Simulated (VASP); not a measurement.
The system is ZnCd2Te2S.

```xyz
6
Lattice="5.8772 0.0000 0.0000 0.0000 5.8772 0.0000 0.0000 0.0000 4.3619" Properties=species:S:1:pos:R:3 pbc="T T T"
Zn    2.9386    2.9386    0.0000
Cd    2.9386    0.0000    2.1809
Cd    0.0000    2.9386    2.1809
Te    2.9386    0.0000    0.0000
Te    0.0000    2.9386    0.0000
S     0.0000    0.0000    2.1809
```

The cell was generated, and may not be a known phase.

```yaml
Program: VASP 6.6.1
Task: relaxation of cell and atoms
Functional: PBE
Potentials_or_basis: VASP PAW PBE potentials, release 64 (Zn, Cd, Te, S)
Cutoff: 600 eV
k_mesh: 4 × 4 × 4
Occupations: gaussian, width 0.1 eV
Spin: no spin polarisation
```

At the start: pressure 32.3 GPa; volume 25.11 Å³/atom.

Task: How do energy, volume and symmetry change on relaxing?

Result: Over 10 steps the energy falls by 1595.7 meV/atom and the volume is 29.19 Å³/atom (+16.2 %); space group P4/mmm (No. 123, to 0.1 Å) before and after.

Step by step:
| step | energy change (eV) | largest force (eV/Å) | pressure (GPa) | volume (Å³) |
| --- | --- | --- | --- | --- |
| 1 | 0.0000 | 0.0000 | 32.35 | 150.67 |
| 2 | -7.2335 | 0.0000 | -6.68 | 262.82 |
| 3 | -8.8462 | 0.0000 | -3.35 | 202.08 |
| 4 | -9.3522 | 0.0000 | -2.06 | 185.42 |
| 5 | -9.5370 | 0.0000 | 0.20 | 173.11 |
| 6 | -9.5428 | 0.0000 | 0.81 | 170.31 |
| 7 | -9.5429 | 0.0000 | 0.69 | 170.92 |
| 8 | -9.5674 | 0.0000 | 0.29 | 173.03 |
| 9 | -9.5718 | 0.0000 | -0.07 | 176.22 |
| 10 | -9.5741 | 0.0000 | 0.01 | 175.13 |

Final structure:
```cif
data_structure
_symmetry_space_group_name_H-M 'P 1'
_symmetry_Int_Tables_number 1
_cell_length_a 5.3567
_cell_length_b 5.3567
_cell_length_c 6.1033
_cell_angle_alpha 90.000
_cell_angle_beta 90.000
_cell_angle_gamma 90.000
_cell_volume 175.13
loop_
_atom_site_label
_atom_site_type_symbol
_atom_site_fract_x
_atom_site_fract_y
_atom_site_fract_z
_atom_site_occupancy
Zn1 Zn 0.50000 0.50000 0.00000 1
Cd1 Cd 0.50000 0.00000 0.50000 1
Cd2 Cd 0.00000 0.50000 0.50000 1
Te1 Te 0.50000 0.00000 0.00000 1
Te2 Te 0.00000 0.50000 0.00000 1
S1 S 0.00000 0.00000 0.50000 1
```

Caveat: the k points lie up to 0.29 Å⁻¹ apart in the final cell, too coarse for converged energies and pressures of a metal; the volume moved by over 15 % at a fixed basis, so the end points are rough.

Cost: the PBE cell relaxation behind this (6 atoms in its input) took 15 min of wall time on one MPI rank of virtual AMD Turin. Command: `mpirun -np 1 vasp_std > vasp.out`. The host was shared with other jobs, which can slow a run.
